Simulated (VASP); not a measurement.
# Al4B3Sb (P-43m) in VASP: notebook

The runs below take Al4B3Sb through single point, with PBE.

Program: VASP 6.6.1. These are calculated values, not measurements. Logs are shortened: lines on timing, memory, paths and dates and some standing lists are left out, and cuts for length are marked.

**1. The cell of the first run**

It takes space group P-43m (No. 215, cubic). The conventional cell has a = 5.221 Å, b = 5.221 Å, c = 5.221 Å, α = 90.00°, β = 90.00°, γ = 90.00°. Al (site symmetry 3m) has 3 B at 2.15 Å and 1 Sb at 2.74 Å within 2.8 Å. B (site symmetry -42m) has 4 Al at 2.15 Å within 2.8 Å. Within 3.7 Å of Sb (site symmetry -43m) lie 4 Al at 2.74 Å and 12 B at 3.69 Å.

**2. Single point, PBE**

File INCAR:

```
SYSTEM = Al4B3Sb
PREC = Accurate ; ENCUT = 500
EDIFF = 1E-6 ; ISMEAR = 0
SIGMA = 0.2 ; LREAL = .False.
LASPH = .True. ; NELM = 120
ALGO = Normal ; ISIF = 2
LWAVE = .False. ; LCHARG = .True.
GGA = PE ; LELF = .True.
LVHAR = .True. ; NBANDS = 23
GGA_COMPAT = .False.
```

File KPOINTS:

```
Automatic mesh
0
Gamma
  4 4 4
  0 0 0
```

File POSCAR:

```
Al4B3Sb
1.0
    5.2209264252      0.0000000000      0.0000000000
    0.0000000000      5.2209264252      0.0000000000
    0.0000000000      0.0000000000      5.2209264252
Al B Sb
4 3 1
Direct
    0.6975056095      0.6975056095      0.3024943905
    0.3024943905      0.3024943905      0.3024943905
    0.6975056095      0.3024943905      0.6975056095
    0.3024943905      0.6975056095      0.6975056095
    0.5000000000      0.0000000000      0.5000000000
    0.0000000000      0.5000000000      0.5000000000
    0.5000000000      0.5000000000      0.0000000000
    0.0000000000      0.0000000000      0.0000000000
```

Potentials or basis: VASP PAW PBE potentials, release 64 (Al, B, Sb).

Command:

```sh
$ cat potpaw_PBE.64/Al/POTCAR potpaw_PBE.64/B/POTCAR potpaw_PBE.64/Sb/POTCAR > POTCAR
$ mpirun -np 1 vasp_std > vasp.out
```

OUTCAR:

```text
SYSTEM = Al4B3Sb
   PREC = Accurate
   ENCUT = 500
   EDIFF = 1E-6
   ISMEAR = 0
   LREAL = .False.
   LASPH = .True.
   NELM = 120
   ISIF = 2
   GGA = PE

 ion  position               nearest neighbor table
   1  0.698  0.698  0.302-   5 2.15   6 2.15   7 2.15   8 2.74   3 2.92   4 2.92   2 2.92
   2  0.302  0.302  0.302-   5 2.15   6 2.15   7 2.15   8 2.74   3 2.92   4 2.92   1 2.92
   3  0.698  0.302  0.698-   5 2.15   6 2.15   7 2.15   8 2.74   2 2.92   4 2.92   1 2.92
   4  0.302  0.698  0.698-   5 2.15   6 2.15   7 2.15   8 2.74   2 2.92   3 2.92   1 2.92
   5  0.500  0.000  0.500-   1 2.15   2 2.15   3 2.15   4 2.15
   6  0.000  0.500  0.500-   1 2.15   2 2.15   3 2.15   4 2.15
   7  0.500  0.500  0.000-   1 2.15   2 2.15   3 2.15   4 2.15
   8  0.000  0.000  0.000-   1 2.74   2 2.74   3 2.74   4 2.74

  LATTYP: Found a simple cubic cell.
 ALAT       =     5.2209264252

  Lattice vectors:

 A1 = (   5.2209264252,   0.0000000000,   0.0000000000)
 A2 = (   0.0000000000,   5.2209264252,   0.0000000000)
 A3 = (   0.0000000000,   0.0000000000,   5.2209264252)

Analysis of symmetry for initial positions (statically):
=====================================================================
 Subroutine PRICEL returns:
 Original cell was already a primitive cell.

 Routine SETGRP: Setting up the symmetry group for a
 simple cubic supercell.

 Subroutine GETGRP returns: Found 24 space group operations
 (whereof 24 operations were pure point group operations)
 out of a pool of 48 trial point group operations.

The static configuration has the point symmetry T_d .

Analysis of symmetry for dynamics (positions and initial velocities):
=====================================================================
 Subroutine PRICEL returns:
 Original cell was already a primitive cell.

 Routine SETGRP: Setting up the symmetry group for a
 simple cubic supercell.

 Subroutine GETGRP returns: Found 24 space group operations
 (whereof 24 operations were pure point group operations)
 out of a pool of 48 trial point group operations.

The dynamic configuration has the point symmetry T_d .

 Subroutine INISYM returns: Found 24 space group operations
 (whereof 24 operations are pure point group operations),
 and found     1 'primitive' translations

----------------------------------------------------------------------------------------

                                     Primitive cell

  volume of cell :     142.3124

  direct lattice vectors                    reciprocal lattice vectors
     5.220926425  0.000000000  0.000000000     0.191536888  0.000000000  0.000000000
     0.000000000  5.220926425  0.000000000     0.000000000  0.191536888  0.000000000
     0.000000000  0.000000000  5.220926425     0.000000000  0.000000000  0.191536888

  length of vectors
     5.220926425  5.220926425  5.220926425     0.191536888  0.191536888  0.191536888

  position of ions in fractional coordinates (direct lattice)
     0.697505609  0.697505609  0.302494391
     0.302494391  0.302494391  0.302494391
     0.697505609  0.302494391  0.697505609
     0.302494391  0.697505609  0.697505609
     0.500000000  0.000000000  0.500000000
     0.000000000  0.500000000  0.500000000
     0.500000000  0.500000000  0.000000000
     0.000000000  0.000000000  0.000000000

  ion indices of the primitive-cell ions
   primitive index   ion index
                 1           1
                 2           2
                 3           3
                 4           4
                 5           5
                 6           6
                 7           7
                 8           8

----------------------------------------------------------------------------------------

 KPOINTS: Automatic mesh

Automatic generation of k-mesh.
 Grid dimensions read from file:
 generate k-points for:    4    4    4

 Generating k-lattice:

  Cartesian coordinates                     Fractional coordinates (reciprocal lattice)
     0.047884222  0.000000000  0.000000000     0.250000000  0.000000000  0.000000000
     0.000000000  0.047884222  0.000000000     0.000000000  0.250000000  0.000000000
     0.000000000  0.000000000  0.047884222     0.000000000  0.000000000  0.250000000

  Length of vectors
     0.047884222  0.047884222  0.047884222

  Shift w.r.t. Gamma in fractional coordinates (k-lattice)
     0.000000000  0.000000000  0.000000000

 Subroutine IBZKPT returns following result:
 ===========================================

 Found     10 irreducible k-points:

 Following reciprocal coordinates:
            Coordinates               Weight
  0.000000  0.000000  0.000000      1.000000
  0.250000  0.000000  0.000000      6.000000
  0.500000  0.000000  0.000000      3.000000
  0.250000  0.250000  0.000000     12.000000
  0.500000  0.250000  0.000000     12.000000
  0.500000  0.500000  0.000000      3.000000
  0.250000  0.250000  0.250000      8.000000
  0.500000  0.250000  0.250000     12.000000
  0.500000  0.500000  0.250000      6.000000
  0.500000  0.500000  0.500000      1.000000
   k-points           NKPTS =     10   k-points in BZ     NKDIM =     10   number of bands    NBANDS=     23
   number of dos      NEDOS =    301   number of ions     NIONS =      8
   total plane-waves  NPLWV =  64000
   dimension x,y,z NGX =    40 NGY =   40 NGZ =   40
   dimension x,y,z NGXF=    80 NGYF=   80 NGZF=   80
   ions per type =               4   3   1
   NGX,Y,Z   is equivalent  to a cutoff of  12.74, 12.74, 12.74 a.u.
   NGXF,Y,Z  is equivalent  to a cutoff of  25.47, 25.47, 25.47 a.u.
 SYSTEM =  Al4B3Sb
   PREC   = accura    normal or accurate (medium, high low for compatibility)
   ISTART =      0    job   : 0-new  1-cont  2-samecut
   ICHARG =      2    charge: 1-file 2-atom 10-const
   ISPIN  =      1    spin polarized calculation?
   LNONCOLLINEAR =      F non collinear calculations
   LSORBIT =      F    spin-orbit coupling
   LASPH  =      T    aspherical Exc in radial PAW
   ENCUT  =  500.0 eV  36.75 Ry    6.06 a.u.   9.52  9.52  9.52*2*pi/ulx,y,z
   NELM   =    120;   NELMIN=  2; NELMDL= -5     # of ELM steps
   EDIFF  = 0.1E-05   stopping-criterion for ELM
   LREAL  =      F    real-space projection
   EDIFFG = 0.1E-04   stopping-criterion for IOM
   NSW    =      0    number of steps for IOM
   IBRION =     -1    ionic relax: 0-MD 1-quasi-New 2-CG
   NFREE  =      0    steps in history (QN), initial steepest desc. (CG)
   ISIF   =      2    stress and relaxation
   ISYM   =      2    0-nonsym 1-usesym 2-fastsym
   POTIM  = 0.5000    time-step for ionic-motion
   TEBEG  =    0.0;   TEEND  =   0.0 temperature during run
   PSTRESS=    0.0 pullay stress
   NELECT =      26.0000    total number of electrons
   NUPDOWN=      -1.0000    fix difference up-down
   EMIN   =  10.00;   EMAX   =-10.00  energy-range for DOS
   EFERMI =   0.00;   METHOD = LEGACY
   ISMEAR =     0;   SIGMA  =   0.20  broadening in eV -4-tet -1-fermi 0-gaus
   EFERMI_NEDOS =   21; number of points for ismear=-14 and -15
   IALGO  =     38    algorithm
   IMIX   =      4    mixing-type and parameters
     AMIX     =   0.40;   BMIX     =  1.00
     AMIX_MAG =   1.60;   BMIX_MAG =  1.00
  volume/ion in A,a.u.               =      17.79       120.05
  Fermi-wavevector in a.u.,A,eV,Ry     =   0.928934  1.755431 11.740727  0.862919
  Thomas-Fermi vector in A             =   2.055164
   LORBIT       =      0    0 simple, 1 ext, 2 COOP (PROOUT), +10 PAW based schemes
   GGA     = PE    functional components
   LHFCALC =     F    Hartree Fock is set to
   AEXX    =    0.0000 exact exchange contribution
   IVDW    =     0    specifies the selected vdW correction
   LEPSILON=     F    determine dielectric tensor
   LRPA    =     F    only Hartree local field effects (RPA)
 non-spin polarized calculation
 Gauss-broadening in eV      SIGMA  =   0.20
  energy-cutoff  :      500.00
  volume of cell :      142.31
 maximum number of plane-waves:      3695
 NGX is ok and might be reduce to    40

 number of electron      26.0000001 magnetization

 Free energy of the ion-electron system (eV)
  ---------------------------------------------------
  ext. energy  EPLUGINS =         0.00000000
  ---------------------------------------------------
  free energy    TOTEN  =       -34.22767492 eV

  energy without entropy =      -34.14340821  energy(sigma->0) =      -34.18554156

 E-fermi :   4.7087     XC(G=0):  -9.4751

 val. band max:        4.6590140079   @ k =   0.5000   0.5000   0.2500
 cond. band min:       4.7820388405   @ k =   0.5000   0.2500   0.2500
 fundamental gap:      0.1230248326
 Fermi energy:         4.7087191037

 k-point     1 :       0.0000    0.0000    0.0000
  band No.  band energies     occupation
      1      -5.9232      2.00000
      2      -3.1470      2.00000
      3      -1.2865      2.00000
      4      -1.2865      2.00000
      5      -0.1017      2.00000
      6      -0.1017      2.00000
[... 15 lines left out ...]
     22       8.1146      0.00000
     23      10.7338      0.00000

 k-point     2 :       0.2500    0.0000    0.0000
  band No.  band energies     occupation
      1      -5.6554      2.00000
      2      -3.6147      2.00000
      3      -1.9401      2.00000
      4      -1.2302      2.00000
      5       0.1258      2.00000
      6       0.1258      2.00000
[... 15 lines left out ...]
     22       9.4790      0.00000
     23      10.3096      0.00000

 k-point     3 :       0.5000    0.0000    0.0000
  band No.  band energies     occupation
      1      -5.1201      2.00000
      2      -4.4371      2.00000
      3      -2.0266      2.00000
      4      -1.1702      2.00000
      5       0.4701      2.00000
      6       0.4701      2.00000
[... 15 lines left out ...]
     22      11.1629      0.00000
     23      11.7945      0.00000
[... 131 lines left out ...]
 k-point     9 :       0.5000    0.5000    0.2500
  band No.  band energies     occupation
      1      -4.6129      2.00000
      2      -3.2920      2.00000
      3      -2.7889      2.00000
      4      -2.7889      2.00000
      5      -0.9382      2.00000
      6       0.6417      2.00000
[... 15 lines left out ...]
     22      10.5444      0.00000
     23      10.8736      0.00000

 k-point    10 :       0.5000    0.5000    0.5000
  band No.  band energies     occupation
      1      -4.5124      2.00000
      2      -2.5840      2.00000
      3      -2.5840      2.00000
      4      -2.5840      2.00000
      5      -2.1817      2.00000
      6      -0.0056      2.00000
[... 15 lines left out ...]
     22       9.8597      0.00000
     23       9.8597      0.00000

------------------------ aborting loop because EDIFF is reached ----------------------------------------

  FORCE on cell =-STRESS in cart. coord.  units (eV):
  Direction    XX          YY          ZZ          XY          YZ          ZX
  --------------------------------------------------------------------------------------
  -------------------------------------------------------------------------------------
  Total        0.2244673      0.2244673      0.2244673      0.0000000      0.0000000     -0.0000000
  in kB        2.5270917      2.5270917      2.5270917      0.0000000      0.0000000     -0.0000000
  external PRESSURE =       2.5270917 kB  Pullay stress =       0.0000000 kB

 VOLUME and BASIS-vectors are now :
 -----------------------------------------------------------------------------
  energy-cutoff  :      500.00
  volume of cell :      142.31
      direct lattice vectors                 reciprocal lattice vectors
     5.220926425  0.000000000  0.000000000     0.191536888  0.000000000  0.000000000
     0.000000000  5.220926425  0.000000000     0.000000000  0.191536888  0.000000000
     0.000000000  0.000000000  5.220926425     0.000000000  0.000000000  0.191536888

 POSITION                                       TOTAL-FORCE (eV/Angst)
 -----------------------------------------------------------------------------------
      3.64163      3.64163      1.57930         0.007506      0.007506     -0.007506
      1.57930      1.57930      1.57930        -0.007506     -0.007506     -0.007506
      3.64163      1.57930      3.64163         0.007506     -0.007506      0.007506
      1.57930      3.64163      3.64163        -0.007506      0.007506      0.007506
      2.61046      0.00000      2.61046         0.000000     -0.000000      0.000000
      0.00000      2.61046      2.61046         0.000000      0.000000      0.000000
      2.61046      2.61046      0.00000        -0.000000      0.000000      0.000000
      0.00000      0.00000      0.00000         0.000000     -0.000000      0.000000
 -----------------------------------------------------------------------------------
    total drift:                                0.000000      0.000000     -0.000000

  FREE ENERGIE OF THE ION-ELECTRON SYSTEM (eV)
  ---------------------------------------------------
  free  energy   TOTEN  =       -34.2276749189 eV

  energy  without entropy=      -34.1434082062  energy(sigma->0) =      -34.18554156
```

It took 35 s on 1 thread of Intel Xeon 8481C, shared host; peak memory 0.25 GiB.

Results:

```
Free energy            : -34.2277 eV
Pressure               : 0.3 GPa
Largest force          : 0.013 eV/Å
Band gap on the k mesh : zero (bands 13 and 14 overlap by 1.59 eV)
```

Forces in eV/Å, atoms in the order of the input:
```
Al   0.008  0.008 -0.008
Al  -0.008 -0.008 -0.008
Al   0.008 -0.008  0.008
Al  -0.008  0.008  0.008
B    0.000  0.000  0.000
B    0.000  0.000  0.000
B    0.000  0.000  0.000
Sb   0.000  0.000  0.000
```

Caveat: spin-orbit coupling is left out, which moves the levels of the heavy elements.

**3. Single point, PBE**

This run uses another cell than the first one, of 17.73 Å³/atom.

File INCAR:

```
  PREC = Accurate
  ENCUT = 500
  EDIFF = 1E-6
  ISMEAR = 0
  SIGMA = 0.2
  LREAL = F
  LASPH = T
  NELM = 120
  ALGO = Normal
  ISIF = 2
  LWAVE = F
  LCHARG = F
  GGA = PE
  NBANDS = 23
  GGA_COMPAT = F
```

File KPOINTS:

```
Automatic mesh
0
Gamma
  3 3 3
```

File POSCAR:

```
Al4B3Sb
1.0
    5.2149561611      0.0000000000      0.0000000000
    0.0000000000      5.2149561611      0.0000000000
    0.0000000000      0.0000000000      5.2149561611
Al B Sb
4 3 1
Direct
    0.6972056080      0.6972056080      0.3027943920
    0.6972056080      0.3027943920      0.6972056080
    0.3027943920      0.6972056080      0.6972056080
    0.3027943920      0.3027943920      0.3027943920
    0.0000000000      0.5000000000      0.5000000000
    0.5000000000      0.5000000000      0.0000000000
    0.5000000000      0.0000000000      0.5000000000
    0.0000000000      0.0000000000      0.0000000000
```

Potentials or basis: VASP PAW PBE potentials, release 64 (Al, B, Sb).

Command:

```sh
$ cat potpaw_PBE.64/Al/POTCAR potpaw_PBE.64/B/POTCAR potpaw_PBE.64/Sb/POTCAR > POTCAR
$ mpirun -np 1 vasp_std > vasp.out
```

OUTCAR:

```text
PREC = Accurate
   ENCUT = 500
   EDIFF = 1E-6
   ISMEAR = 0
   LREAL = F
   LASPH = T
   NELM = 120
   ISIF = 2
   GGA = PE

 ion  position               nearest neighbor table
   1  0.697  0.697  0.303-   5 2.15   6 2.15   7 2.15   8 2.74   3 2.91   4 2.91   2 2.91
   2  0.697  0.303  0.697-   5 2.15   6 2.15   7 2.15   8 2.74   3 2.91   4 2.91   1 2.91
   3  0.303  0.697  0.697-   5 2.15   6 2.15   7 2.15   8 2.74   2 2.91   4 2.91   1 2.91
   4  0.303  0.303  0.303-   5 2.15   6 2.15   7 2.15   8 2.74   2 2.91   3 2.91   1 2.91
   5  0.000  0.500  0.500-   1 2.15   2 2.15   3 2.15   4 2.15
   6  0.500  0.500  0.000-   1 2.15   2 2.15   3 2.15   4 2.15
   7  0.500  0.000  0.500-   1 2.15   2 2.15   3 2.15   4 2.15
   8  0.000  0.000  0.000-   1 2.74   2 2.74   3 2.74   4 2.74

  LATTYP: Found a simple cubic cell.
 ALAT       =     5.2149561611

  Lattice vectors:

 A1 = (   5.2149561611,   0.0000000000,   0.0000000000)
 A2 = (   0.0000000000,   5.2149561611,   0.0000000000)
 A3 = (   0.0000000000,   0.0000000000,   5.2149561611)

Analysis of symmetry for initial positions (statically):
=====================================================================
[... 173 lines left out ...]
      1      -5.8919      2.00000
      2      -3.0800      2.00000
      3      -1.3140      2.00000
      4      -1.3140      2.00000
      5      -0.0880      2.00000
      6      -0.0880      2.00000
[... 93 lines left out ...]
     22      10.7074      0.00000
     23      11.0942      0.00000

------------------------ aborting loop because EDIFF is reached ----------------------------------------

  FORCE on cell =-STRESS in cart. coord.  units (eV):
  Direction    XX          YY          ZZ          XY          YZ          ZX
  --------------------------------------------------------------------------------------
  -------------------------------------------------------------------------------------
  Total        0.6530608      0.6530608      0.6530608     -0.0000000      0.0000000     -0.0000000
  in kB        7.3775508      7.3775508      7.3775508     -0.0000000      0.0000000     -0.0000000
  external PRESSURE =       7.3775508 kB  Pullay stress =       0.0000000 kB

 VOLUME and BASIS-vectors are now :
 -----------------------------------------------------------------------------
  energy-cutoff  :      500.00
  volume of cell :      141.82
      direct lattice vectors                 reciprocal lattice vectors
     5.214956161  0.000000000  0.000000000     0.191756166  0.000000000  0.000000000
     0.000000000  5.214956161  0.000000000     0.000000000  0.191756166  0.000000000
     0.000000000  0.000000000  5.214956161     0.000000000  0.000000000  0.191756166

 POSITION                                       TOTAL-FORCE (eV/Angst)
 -----------------------------------------------------------------------------------
      3.63590      3.63590      1.57906        -0.063204     -0.063204      0.063204
      3.63590      1.57906      3.63590        -0.063204      0.063204     -0.063204
      1.57906      3.63590      3.63590         0.063204     -0.063204     -0.063204
      1.57906      1.57906      1.57906         0.063204      0.063204      0.063204
      0.00000      2.60748      2.60748        -0.000000      0.000000     -0.000000
      2.60748      2.60748      0.00000        -0.000000     -0.000000     -0.000000
      2.60748      0.00000      2.60748        -0.000000     -0.000000     -0.000000
      0.00000      0.00000      0.00000        -0.000000     -0.000000     -0.000000
 -----------------------------------------------------------------------------------
    total drift:                                0.000000      0.000000     -0.000000

  FREE ENERGIE OF THE ION-ELECTRON SYSTEM (eV)
  ---------------------------------------------------
  free  energy   TOTEN  =       -34.1923780651 eV

  energy  without entropy=      -34.0534873309  energy(sigma->0) =      -34.12293270
```

Wall time 29 s (1 thread of Intel Xeon 8481C, shared host); peak memory 0.24 GiB.

What came out:

| Quantity | Value |
| --- | --- |
| Free energy | -34.1924 eV |
| Pressure | 0.7 GPa |
| Largest force | 0.109 eV/Å |
| Band gap on the k mesh | zero (bands 13 and 14 overlap by 0.60 eV) |

Forces on the atoms (eV/Å):
```
Al  -0.063 -0.063  0.063
Al  -0.063  0.063 -0.063
Al   0.063 -0.063 -0.063
Al   0.063  0.063  0.063
B    0.000  0.000  0.000
B    0.000  0.000  0.000
B    0.000  0.000  0.000
Sb   0.000  0.000  0.000
```

Caveat: the k points lie up to 0.40 Å⁻¹ apart, too coarse for converged energies and pressures of a metal; semilocal functionals underestimate gaps, and a narrow one can read as zero; spin-orbit coupling is left out, which moves the levels of the heavy elements.

The gap in the log of VASP goes by the Fermi energy; the results here count the filled bands.